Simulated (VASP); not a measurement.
# Bi (Im-3m) in VASP: further runs

The runs below take Bi through electric field gradients, with PBE.

All numbers are computed with VASP 6.6.1; they aren't measurements. Logs are shortened: lines on timing, memory, paths and dates and some standing lists are left out, and cuts for length are marked.

## (1) The cell of the first run

The structure is cubic, space group Im-3m (No. 229). Conventional cell: a = 3.959 Å, b = 3.959 Å, c = 3.959 Å, α = 90.00°, β = 90.00°, γ = 90.00°. Bi (site symmetry m-3m) has 14 Bi at 3.43 to 3.96 Å within 4.5 Å.

This isn't the form of Bi at room conditions, which is rhombohedral.

## (2) Electric field gradients, PBE (31.03 Å³/atom)

INCAR

```
SYSTEM = Bi
PREC = Accurate
ENCUT = 520
EDIFF = 1E-8
ISMEAR = -1
SIGMA = 0.08
LREAL = .FALSE.
LASPH = .TRUE.
NELM = 80
ALGO = Normal
ISIF = 2
LWAVE = .FALSE.
LCHARG = .FALSE.
GGA = PE
LEFG = .TRUE.
NBANDS = 14
```

KPOINTS

```
Automatic mesh
0
G
  13 13 13
  0 0 0
```

POSCAR

```
Bi
1.0
   -1.9795756973      1.9795756973      1.9795756973
    1.9795756973     -1.9795756973      1.9795756973
    1.9795756973      1.9795756973     -1.9795756973
Bi
1
Direct
    0.0000000000      0.0000000000      0.0000000000
```

Potentials or basis: VASP PAW PBE potentials, release 64 (Bi_d).

Run with:

```bash
$ cat potpaw_PBE.64/Bi_d/POTCAR > POTCAR
$ mpirun -np 1 vasp_std > vasp.out
```

OUTCAR:

```text
SYSTEM = Bi
   PREC = Accurate
   ENCUT = 520
   EDIFF = 1E-8
   ISMEAR = -1
   LREAL = .FALSE.
   LASPH = .TRUE.
   NELM = 80
   ISIF = 2
   GGA = PE

 ion  position               nearest neighbor table
   1  0.000  0.000  0.000-

  LATTYP: Found a body centered cubic cell.
 ALAT       =     3.9591513946

  Lattice vectors:

 A1 = (  -1.9795756973,   1.9795756973,   1.9795756973)
 A2 = (   1.9795756973,  -1.9795756973,   1.9795756973)
 A3 = (   1.9795756973,   1.9795756973,  -1.9795756973)

Analysis of symmetry for initial positions (statically):
=====================================================================
 Subroutine PRICEL returns:
 Original cell was already a primitive cell.

 Routine SETGRP: Setting up the symmetry group for a
 body centered cubic supercell.

 Subroutine GETGRP returns: Found 48 space group operations
 (whereof 48 operations were pure point group operations)
 out of a pool of 48 trial point group operations.

The static configuration has the point symmetry O_h .

Analysis of symmetry for dynamics (positions and initial velocities):
=====================================================================
 Subroutine PRICEL returns:
 Original cell was already a primitive cell.

 Routine SETGRP: Setting up the symmetry group for a
 body centered cubic supercell.

 Subroutine GETGRP returns: Found 48 space group operations
 (whereof 48 operations were pure point group operations)
 out of a pool of 48 trial point group operations.

The dynamic configuration has the point symmetry O_h .

 Subroutine INISYM returns: Found 48 space group operations
 (whereof 48 operations are pure point group operations),
 and found     1 'primitive' translations

----------------------------------------------------------------------------------------

                                     Primitive cell

  volume of cell :      31.0296

  direct lattice vectors                    reciprocal lattice vectors
    -1.979575697  1.979575697  1.979575697     0.000000000  0.252579379  0.252579379
     1.979575697 -1.979575697  1.979575697     0.252579379  0.000000000  0.252579379
     1.979575697  1.979575697 -1.979575697     0.252579379  0.252579379  0.000000000

  length of vectors
     3.428725685  3.428725685  3.428725685     0.357201183  0.357201183  0.357201183

  position of ions in fractional coordinates (direct lattice)
     0.000000000  0.000000000  0.000000000

  ion indices of the primitive-cell ions
   primitive index   ion index
                 1           1

----------------------------------------------------------------------------------------

 KPOINTS: Automatic mesh

Automatic generation of k-mesh.
 Grid dimensions read from file:
 generate k-points for:   13   13   13

 Generating k-lattice:

  Cartesian coordinates                     Fractional coordinates (reciprocal lattice)
     0.000000000  0.019429183  0.019429183     0.076923077  0.000000000  0.000000000
     0.019429183  0.000000000  0.019429183     0.000000000  0.076923077  0.000000000
     0.019429183  0.019429183  0.000000000     0.000000000  0.000000000  0.076923077

  Length of vectors
     0.027477014  0.027477014  0.027477014

  Shift w.r.t. Gamma in fractional coordinates (k-lattice)
     0.000000000  0.000000000  0.000000000

 Subroutine IBZKPT returns following result:
 ===========================================

 Found     84 irreducible k-points:

 Following reciprocal coordinates:
            Coordinates               Weight
  0.000000  0.000000  0.000000      1.000000
  0.076923  0.000000  0.000000     12.000000
  0.153846  0.000000  0.000000     12.000000
  0.230769  0.000000  0.000000     12.000000
  0.307692  0.000000  0.000000     12.000000
  0.384615  0.000000  0.000000     12.000000
[... 16 lines left out ...]
  0.153846  0.076923  0.076923     24.000000
  0.230769  0.076923  0.076923     24.000000
 [... further k-points ...]
   k-points           NKPTS =     84   k-points in BZ     NKDIM =     84   number of bands    NBANDS=     14
   number of dos      NEDOS =    301   number of ions     NIONS =      1
   total plane-waves  NPLWV =  21952
   dimension x,y,z NGX =    28 NGY =   28 NGZ =   28
   dimension x,y,z NGXF=    56 NGYF=   56 NGZF=   56
   ions per type =               1
   NGX,Y,Z   is equivalent  to a cutoff of  13.58, 13.58, 13.58 a.u.
   NGXF,Y,Z  is equivalent  to a cutoff of  27.15, 27.15, 27.15 a.u.
 SYSTEM =  Bi
   PREC   = accura    normal or accurate (medium, high low for compatibility)
   ISTART =      0    job   : 0-new  1-cont  2-samecut
   ICHARG =      2    charge: 1-file 2-atom 10-const
   ISPIN  =      1    spin polarized calculation?
   LNONCOLLINEAR =      F non collinear calculations
   LSORBIT =      F    spin-orbit coupling
   LASPH  =      T    aspherical Exc in radial PAW
   ENCUT  =  520.0 eV  38.22 Ry    6.18 a.u.   6.38  6.38  6.38*2*pi/ulx,y,z
   NELM   =     80;   NELMIN=  2; NELMDL= -5     # of ELM steps
   EDIFF  = 0.1E-07   stopping-criterion for ELM
   LREAL  =      F    real-space projection
   EDIFFG = 0.1E-06   stopping-criterion for IOM
   NSW    =      0    number of steps for IOM
   IBRION =     -1    ionic relax: 0-MD 1-quasi-New 2-CG
   NFREE  =      0    steps in history (QN), initial steepest desc. (CG)
   ISIF   =      2    stress and relaxation
   ISYM   =      2    0-nonsym 1-usesym 2-fastsym
   POTIM  = 0.5000    time-step for ionic-motion
   TEBEG  =    0.0;   TEEND  =   0.0 temperature during run
   PSTRESS=    0.0 pullay stress
   NELECT =      15.0000    total number of electrons
   NUPDOWN=      -1.0000    fix difference up-down
   EMIN   =  10.00;   EMAX   =-10.00  energy-range for DOS
   EFERMI =   0.00;   METHOD = LEGACY
   ISMEAR =    -1;   SIGMA  =   0.08  broadening in eV -4-tet -1-fermi 0-gaus
   EFERMI_NEDOS =   21; number of points for ismear=-14 and -15
   IALGO  =     38    algorithm
   IMIX   =      4    mixing-type and parameters
     AMIX     =   0.40;   BMIX     =  1.00
     AMIX_MAG =   1.60;   BMIX_MAG =  1.00
  volume/ion in A,a.u.               =      31.03       209.40
  Fermi-wavevector in a.u.,A,eV,Ry     =   1.284832  2.427981 22.460419  1.650794
  Thomas-Fermi vector in A             =   2.417003
   LORBIT       =      0    0 simple, 1 ext, 2 COOP (PROOUT), +10 PAW based schemes
   GGA     = PE    functional components
   LHFCALC =     F    Hartree Fock is set to
   AEXX    =    0.0000 exact exchange contribution
   IVDW    =     0    specifies the selected vdW correction
   LEPSILON=     F    determine dielectric tensor
   LRPA    =     F    only Hartree local field effects (RPA)
 non-spin polarized calculation
  energy-cutoff  :      520.00
  volume of cell :       31.03
 maximum number of plane-waves:       887
 NGX is ok and might be reduce to    28
   NGX = 13   NGY = 13   NGZ = 13

 number of electron      14.9999994 magnetization

 Free energy of the ion-electron system (eV)
  ---------------------------------------------------
  ext. energy  EPLUGINS =         0.00000000
  ---------------------------------------------------
  free energy    TOTEN  =        -3.76360156 eV

  energy without entropy =       -3.74949659  energy(sigma->0) =       -3.75654908

 E-fermi :   7.9197     XC(G=0): -10.3057

 val. band max:        7.7758440955   @ k =  -0.4615  -0.4615   0.3077
 cond. band min:       7.9389903401   @ k =  -0.3077   0.3846   0.1538
 fundamental gap:      0.1631462446
 Fermi energy:         7.9196894043

 k-point     1 :       0.0000    0.0000    0.0000
  band No.  band energies     occupation
      1     -15.0827      2.00000
      2     -15.0827      2.00000
      3     -15.0826      2.00000
      4     -14.9528      2.00000
      5     -14.9528      2.00000
      6      -5.5847      2.00000
      7      13.0961      0.00000
      8      13.0961      0.00000
      9      13.0961      0.00000
     10      17.1210      0.00000
     11      18.4311      0.00000
     12      18.4311      0.00000
     13      18.4311      0.00000
     14      19.6533      0.00000

 k-point     2 :       0.0769    0.0000    0.0000
  band No.  band energies     occupation
      1     -15.0849      2.00000
      2     -15.0786      2.00000
      3     -15.0706      2.00000
      4     -14.9554      2.00000
      5     -14.9532      2.00000
      6      -5.4764      2.00000
      7      11.9672      0.00000
      8      12.7623      0.00000
      9      12.9974      0.00000
     10      17.2972      0.00000
     11      17.8695      0.00000
     12      18.1151      0.00000
     13      18.2618      0.00000
     14      20.1252      0.00000

 k-point     3 :       0.1538    0.0000    0.0000
  band No.  band energies     occupation
      1     -15.0912      2.00000
      2     -15.0685      2.00000
      3     -15.0374      2.00000
      4     -14.9622      2.00000
      5     -14.9544      2.00000
      6      -5.1546      2.00000
      7       9.8818      0.00000
      8      11.9954      0.00000
      9      12.7171      0.00000
     10      16.1457      0.00000
     11      17.1119      0.00000
     12      18.1520      0.00000
     13      19.2669      0.00000
     14      21.2769      0.00000
[... 324 lines left out ...]
 k-point    23 :       0.1538    0.0769    0.0769
  band No.  band energies     occupation
      1     -15.0920      2.00000
      2     -15.0717      2.00000
      3     -14.9720      2.00000
      4     -14.9649      2.00000
      5     -14.9591      2.00000
      6      -4.4315      2.00000
      7       7.3443      1.99850
      8      10.3820      0.00000
      9      11.1286      0.00000
     10      16.8679      0.00000
     11      17.3762      0.00000
     12      19.1650      0.00000
     13      19.5886      0.00000
     14      21.0980      0.00000

 k-point    24 :       0.2308    0.0769    0.0769
  band No.  band energies     occupation
      1     -15.1006      2.00000
      2     -15.0584      2.00000
      3     -14.9687      2.00000
      4     -14.9592      2.00000
      5     -14.9337      2.00000
      6      -3.7637      2.00000
      7       5.6681      2.00000
      8       9.3256      0.00000
      9      10.6252      0.00000
     10      16.3721      0.00000
     11      17.4436      0.00000
     12      19.3931      0.00000
     13      20.5318      0.00000
     14      22.5548      0.00000

 [... further k-points ...]

------------------------ aborting loop because EDIFF is reached ----------------------------------------

  FORCE on cell =-STRESS in cart. coord.  units (eV):
  Direction    XX          YY          ZZ          XY          YZ          ZX
  --------------------------------------------------------------------------------------
  -------------------------------------------------------------------------------------
  Total        0.2120948      0.2120948      0.2120948     -0.0000000     -0.0000000      0.0000000
  in kB       10.9512657     10.9512657     10.9512657     -0.0000000     -0.0000000      0.0000000
  external PRESSURE =      10.9512657 kB  Pullay stress =       0.0000000 kB

 VOLUME and BASIS-vectors are now :
 -----------------------------------------------------------------------------
  energy-cutoff  :      520.00
  volume of cell :       31.03
      direct lattice vectors                 reciprocal lattice vectors
    -1.979575697  1.979575697  1.979575697     0.000000000  0.252579379  0.252579379
     1.979575697 -1.979575697  1.979575697     0.252579379  0.000000000  0.252579379
     1.979575697  1.979575697 -1.979575697     0.252579379  0.252579379  0.000000000

 POSITION                                       TOTAL-FORCE (eV/Angst)
 -----------------------------------------------------------------------------------
      0.00000      0.00000      0.00000        -0.000000      0.000000     -0.000000
 -----------------------------------------------------------------------------------
    total drift:                               -0.000000     -0.000000     -0.000000

  FREE ENERGIE OF THE ION-ELECTRON SYSTEM (eV)
  ---------------------------------------------------
  free  energy   TOTEN  =        -3.7636015588 eV

  energy  without entropy=       -3.7494965916  energy(sigma->0) =       -3.75654908

 Electric field gradients (V/A^2)
---------------------------------------------------------------------
 ion       V_xx      V_yy      V_zz      V_xy      V_xz      V_yz
---------------------------------------------------------------------
   1      -0.000    -0.000    -0.000     0.001     0.001     0.001
---------------------------------------------------------------------

 Electric field gradients after diagonalization (V/A^2)
 (convention: |V_zz| > |V_xx| > |V_yy|)
----------------------------------------------------------------------
 ion       V_xx      V_yy      V_zz     asymmetry (V_yy - V_xx)/ V_zz
----------------------------------------------------------------------
   1      -0.001    -0.001     0.001       0.000
----------------------------------------------------------------------

           NMR quadrupolar parameters

 Cq : quadrupolar parameter    Cq=e*Q*V_zz/h
 eta: asymmetry parameters     (V_yy - V_xx)/ V_zz
 Q  : nuclear electric quadrupole moment in mb (millibarn)
----------------------------------------------------------------------
 ion       Cq(MHz)       eta       Q (mb)
----------------------------------------------------------------------
   1       0.000       0.000       1.000
----------------------------------------------------------------------
```

Wall time 15 s (1 thread of Intel Xeon 6975P-C (Granite Rapids), shared host); peak memory 0.17 GiB.

Results:

```
Free energy                             : -3.7636 eV
Pressure                                : 1.1 GPa
Band gap on the k mesh                  : zero (an odd number of electrons rules out a gap without spin polarisation)
Largest electric field gradient by atom : zero within the noise of the run
```

Caveat: spin-orbit coupling is left out, which moves the levels of the heavy elements.

[end of part 1 of 3]
